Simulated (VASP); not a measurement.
# Fe2O5 (cubic X2O5 type) (Pn-3m) in VASP: further runs

The runs below take Fe2O5 (cubic X2O5 type) through single point, with PBE.

Program: VASP 6.6.1. These are calculated values, not measurements. Logs are shortened: lines on timing, memory, paths and dates and some standing lists are left out, and cuts for length are marked.

## Step 1: The cell of the first run

The structure is cubic, space group Pn-3m (No. 224). The conventional cell has a = 4.909 Å, b = 4.909 Å, c = 4.909 Å, α = 90.00°, β = 90.00°, γ = 90.00°. Within 2.8 Å of Fe (site symmetry -3m) lie 12 O at 2.13 to 2.45 Å. Within 2.8 Å of O (site symmetry -3m) lie 6 O at 2.13 Å and 6 Fe at 2.45 Å. O (site symmetry -42m) has 4 Fe at 2.13 Å and 8 O at 2.13 to 2.45 Å within 2.8 Å.

## Step 2: Single point, PBE

Input file INCAR:

```
  PREC = Accurate
  ENCUT = 520
  EDIFF = 1E-6
  ISMEAR = -1
  SIGMA = 0.06122561905347299
  LREAL = F
  LASPH = T
  NELM = 60
  ALGO = Normal
  ISIF = 2
  LWAVE = F
  LCHARG = T
  GGA = PE
  LELF = T
  LVHAR = T
  NBANDS = 59
```

Input file KPOINTS:

```
regular mesh
0
Gamma
  11 11 11
```

Input file POSCAR:

```
Fe2O5
1.0
    4.9093745864      0.0000000000      0.0000000000
    0.0000000000      4.9093745864      0.0000000000
    0.0000000000      0.0000000000      4.9093745864
Fe O
4 10
Direct
    0.0000000000      0.0000000000      0.0000000000
    0.5000000000      0.5000000000      0.0000000000
    0.5000000000      0.0000000000      0.5000000000
    0.0000000000      0.5000000000      0.5000000000
    0.5000000000      0.0000000000      0.0000000000
    0.0000000000      0.5000000000      0.0000000000
    0.0000000000      0.0000000000      0.5000000000
    0.5000000000      0.5000000000      0.5000000000
    0.7500000000      0.7500000000      0.2500000000
    0.7500000000      0.2500000000      0.7500000000
    0.2500000000      0.7500000000      0.7500000000
    0.7500000000      0.2500000000      0.2500000000
    0.2500000000      0.7500000000      0.2500000000
    0.2500000000      0.2500000000      0.7500000000
```

Potentials or basis: VASP PAW PBE potentials, release 64 (Fe, O).

Started as:

```console
$ cat potpaw_PBE.64/Fe/POTCAR potpaw_PBE.64/O/POTCAR > POTCAR
$ mpirun -np 1 vasp_std > vasp.out
```

OUTCAR:

```text
PREC = Accurate
   ENCUT = 520
   EDIFF = 1E-6
   ISMEAR = -1
   LREAL = F
   LASPH = T
   NELM = 60
   ISIF = 2
   GGA = PE

 ion  position               nearest neighbor table
   1  0.000  0.000  0.000-   9 2.13  10 2.13  11 2.13  12 2.13  13 2.13  14 2.13   5 2.45   6 2.45
                             7 2.45   7 2.45   6 2.45   5 2.45
   2  0.500  0.500  0.000-   9 2.13  10 2.13  11 2.13  12 2.13  13 2.13  14 2.13   5 2.45   6 2.45
                             8 2.45   8 2.45   5 2.45   6 2.45
   3  0.500  0.000  0.500-   9 2.13  10 2.13  11 2.13  12 2.13  13 2.13  14 2.13   5 2.45   7 2.45
                             8 2.45   5 2.45   8 2.45   7 2.45
   4  0.000  0.500  0.500-   9 2.13  10 2.13  11 2.13  12 2.13  13 2.13  14 2.13   6 2.45   7 2.45
                             8 2.45   6 2.45   7 2.45   8 2.45
   5  0.500  0.000  0.000-   1 2.45   2 2.45   3 2.45   3 2.45   2 2.45   1 2.45
   6  0.000  0.500  0.000-   1 2.45   2 2.45   4 2.45   4 2.45   1 2.45   2 2.45
   7  0.000  0.000  0.500-   1 2.45   3 2.45   4 2.45   1 2.45   4 2.45   3 2.45
   8  0.500  0.500  0.500-   2 2.45   3 2.45   4 2.45   2 2.45   3 2.45   4 2.45
   9  0.750  0.750  0.250-   1 2.13   2 2.13   3 2.13   4 2.13
  10  0.750  0.250  0.750-   1 2.13   2 2.13   3 2.13   4 2.13
  11  0.250  0.750  0.750-   1 2.13   2 2.13   3 2.13   4 2.13
  12  0.750  0.250  0.250-   1 2.13   2 2.13   3 2.13   4 2.13
  13  0.250  0.750  0.250-   1 2.13   2 2.13   3 2.13   4 2.13
  14  0.250  0.250  0.750-   1 2.13   2 2.13   3 2.13   4 2.13

  LATTYP: Found a simple cubic cell.
 ALAT       =     4.9093745864

  Lattice vectors:

 A1 = (   4.9093745864,   0.0000000000,   0.0000000000)
 A2 = (   0.0000000000,   4.9093745864,   0.0000000000)
 A3 = (   0.0000000000,   0.0000000000,   4.9093745864)

Analysis of symmetry for initial positions (statically):
=====================================================================
 Subroutine PRICEL returns:
 Original cell was already a primitive cell.

 Routine SETGRP: Setting up the symmetry group for a
 simple cubic supercell.

 Subroutine GETGRP returns: Found 48 space group operations
 (whereof 12 operations were pure point group operations)
 out of a pool of 48 trial point group operations.

The static configuration has the point symmetry D_3d.
 The point group associated with its full space group is O_h .

Analysis of symmetry for dynamics (positions and initial velocities):
=====================================================================
 Subroutine PRICEL returns:
 Original cell was already a primitive cell.

[... 148 lines left out ...]
   EFERMI_NEDOS =   21; number of points for ismear=-14 and -15
   IALGO  =     38    algorithm
   IMIX   =      4    mixing-type and parameters
     AMIX     =   0.40;   BMIX     =  1.00
     AMIX_MAG =   1.60;   BMIX_MAG =  1.00
  volume/ion in A,a.u.               =       8.45        57.04
  Fermi-wavevector in a.u.,A,eV,Ry     =   1.505375  2.844746 30.832882  2.266153
  Thomas-Fermi vector in A             =   2.616232
   LORBIT       =      0    0 simple, 1 ext, 2 COOP (PROOUT), +10 PAW based schemes
   GGA     = PE    functional components
   LHFCALC =     F    Hartree Fock is set to
   AEXX    =    0.0000 exact exchange contribution
   IVDW    =     0    specifies the selected vdW correction
   LEPSILON=     F    determine dielectric tensor
   LRPA    =     F    only Hartree local field effects (RPA)
 non-spin polarized calculation
  energy-cutoff  :      520.00
  volume of cell :      118.33
 maximum number of plane-waves:      3203
 NGX is ok and might be reduce to    40
   NGX = 19   NGY = 19   NGZ = 19

 number of electron      91.9999953 magnetization

 Free energy of the ion-electron system (eV)
  ---------------------------------------------------
  ext. energy  EPLUGINS =         0.00000000
  ---------------------------------------------------
  free energy    TOTEN  =       -73.50090830 eV

  energy without entropy =      -73.24311135  energy(sigma->0) =      -73.37200982

 E-fermi :   4.6783     XC(G=0): -12.5685

 val. band max:        4.6764827631   @ k =   0.1818   0.0000   0.0000
 cond. band min:       4.6822923566   @ k =   0.3636   0.2727   0.0000
 fundamental gap:      0.0058095935
 Fermi energy:         4.6783032031

 k-point     1 :       0.0000    0.0000    0.0000
  band No.  band energies     occupation
      1     -16.6809      2.00000
      2     -14.2256      2.00000
      3     -14.2256      2.00000
      4     -13.3983      2.00000
      5     -13.3983      2.00000
      6     -13.3983      2.00000
[... 1453 lines left out ...]
     57       6.1085      0.00000
     58       6.1704      0.00000

 [... further k-points ...]

 [bands above 58 left out]

------------------------ aborting loop because EDIFF is reached ----------------------------------------

  FORCE on cell =-STRESS in cart. coord.  units (eV):
  Direction    XX          YY          ZZ          XY          YZ          ZX
  --------------------------------------------------------------------------------------
  -------------------------------------------------------------------------------------
  Total       -2.8616092     -2.8616092     -2.8616092     -0.0000000     -0.0000000     -0.0000000
  in kB      -38.7473849    -38.7473849    -38.7473849     -0.0000000     -0.0000000     -0.0000000
  external PRESSURE =     -38.7473849 kB  Pullay stress =       0.0000000 kB

 VOLUME and BASIS-vectors are now :
 -----------------------------------------------------------------------------
  energy-cutoff  :      520.00
  volume of cell :      118.33
      direct lattice vectors                 reciprocal lattice vectors
     4.909374586  0.000000000  0.000000000     0.203691933  0.000000000  0.000000000
     0.000000000  4.909374586  0.000000000     0.000000000  0.203691933  0.000000000
     0.000000000  0.000000000  4.909374586     0.000000000  0.000000000  0.203691933

 POSITION                                       TOTAL-FORCE (eV/Angst)
 -----------------------------------------------------------------------------------
      0.00000      0.00000      0.00000        -0.000000      0.000000     -0.000000
      2.45469      2.45469      0.00000        -0.000000      0.000000     -0.000000
      2.45469      0.00000      2.45469        -0.000000      0.000000     -0.000000
      0.00000      2.45469      2.45469        -0.000000      0.000000     -0.000000
      2.45469      0.00000      0.00000        -0.000000      0.000000     -0.000000
      0.00000      2.45469      0.00000        -0.000000      0.000000     -0.000000
      0.00000      0.00000      2.45469        -0.000000      0.000000     -0.000000
      2.45469      2.45469      2.45469        -0.000000      0.000000     -0.000000
      3.68203      3.68203      1.22734         0.000000      0.000000     -0.000000
      3.68203      1.22734      3.68203         0.000000     -0.000000      0.000000
      1.22734      3.68203      3.68203         0.000000     -0.000000      0.000000
      3.68203      1.22734      1.22734         0.000000      0.000000      0.000000
      1.22734      3.68203      1.22734         0.000000      0.000000     -0.000000
      1.22734      1.22734      3.68203         0.000000     -0.000000      0.000000
 -----------------------------------------------------------------------------------
    total drift:                               -0.000000      0.000000      0.000000

  FREE ENERGIE OF THE ION-ELECTRON SYSTEM (eV)
  ---------------------------------------------------
  free  energy   TOTEN  =       -73.5009082980 eV

  energy  without entropy=      -73.2431113486  energy(sigma->0) =      -73.37200982
```

OSZICAR:

```text
N       E                     dE             d eps       ncg     rms          rms(c)
DAV:   1     0.119884696617E+04    0.11988E+04   -0.43248E+04  6672   0.184E+03
DAV:   2     0.107496931846E+03   -0.10914E+04   -0.10055E+04  7124   0.500E+02
DAV:   3    -0.957330112489E+02   -0.20323E+03   -0.17573E+03  7924   0.222E+02
[... 14 lines left out ...]
DAV:  18    -0.735009051167E+02    0.91470E-03   -0.17122E-03 12003   0.368E-01    0.740E-02
DAV:  19    -0.735009038384E+02    0.12782E-05   -0.21915E-04  7252   0.756E-02    0.381E-02
DAV:  20    -0.735009132951E+02   -0.94567E-05   -0.56294E-05 11211   0.460E-02    0.384E-02
DAV:  21    -0.735009082075E+02    0.50876E-05   -0.32901E-05  8540   0.241E-02    0.805E-03
DAV:  22    -0.735009082980E+02   -0.90521E-07   -0.35554E-06  5033   0.893E-03
   1 F= -.73500908E+02 E0= -.73372010E+02  d E =-.257797E+00
```

stdout:

```text
POSCAR found type information on POSCAR FeO
 POSCAR found :  2 types and      14 ions
 scaLAPACK will be used
 LDA part: xc-table for (Slater+PW92), standard interpolation
 POSCAR, INCAR and KPOINTS ok, starting setup
 FFT: planning ... GRIDC
 FFT: planning ... GRID_SOFT
 FFT: planning ... GRID
 WAVECAR not read
 entering main loop
```

Wall time 5 min (1 thread of Intel Xeon 6975P-C (Granite Rapids), shared host); peak memory 0.4 GiB.

Results:

* Free energy: -73.5009 eV
* Pressure: -3.9 GPa
* Band gap on the k mesh: zero (band 46 reaches 5.02 eV, above the bottom of band 47 at 4.33 eV)

Caveat: the run has no spin polarisation; semilocal functionals often make such compounds metallic where correlation or magnetic order opens a gap, which also shifts bond lengths. Spin polarisation is off, so any magnetic state and its effect on volume and gap are missing.

[end of part 1 of 2]
